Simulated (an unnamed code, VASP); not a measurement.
**Two plane-wave programs on SiO2**

```
Si O
1.0
     4.98226    0.00000    0.00000
     0.00000    4.98226    0.00000
     0.00000    0.00000    6.92008
Si O
4 8
Direct
  0.30214 0.30214 0.00000
  0.19786 0.80214 0.25000
  0.69786 0.69786 0.50000
  0.80214 0.19786 0.75000
  0.23829 0.10863 0.18114
  0.39137 0.73829 0.43114
  0.76171 0.89137 0.68114
  0.60863 0.26171 0.93114
  0.73829 0.39137 0.56886
  0.89137 0.76171 0.31886
  0.26171 0.60863 0.06886
  0.10863 0.23829 0.81886
```

Alike in both runs: functional r2SCAN; k mesh 4 × 4 × 3; no spin polarisation.

The unnamed code relaxed the structure, and its values are those at the end. VASP's run is a single point on that final structure, the one shown.

|  | VASP | unnamed code |
| --- | --- | --- |
| version | VASP 6.6.1 | unnamed code |
| potentials or method | VASP PAW PBE potentials, release 64 (Si, O) | scalar-relativistic, plane waves, PAW |
| plane-wave cutoff (eV) | 520 | 500 |
| occupations | gaussian, width 0.01 eV | fixed |
| valence electrons in the cell | 64 | 64 |

|  | VASP | unnamed code | unnamed code less VASP |
| --- | --- | --- | --- |
| pressure (GPa) | 0.2 | 0.0 | -0.19 |
| rms of the force components (eV/Å) | 0.009 | 0.000 | -0.0093 |

VASP's potentials were made for PBE, not for r2SCAN.

Run times:

- unnamed code: 24 s of wall time on 4 threads of an Intel Xeon Platinum 8488C (Sapphire Rapids), started by `dft run input.yaml --threads 4 --pin off --max-ram 14336MiB --backend cpu --events-out ev --progress --plain --runs-dir out`.

Each run was timed once on a shared host, so it is rough. The unnamed code's time covers its whole relaxation, of 9 steps. The unnamed code was a development build. These times show the scale of the cost.
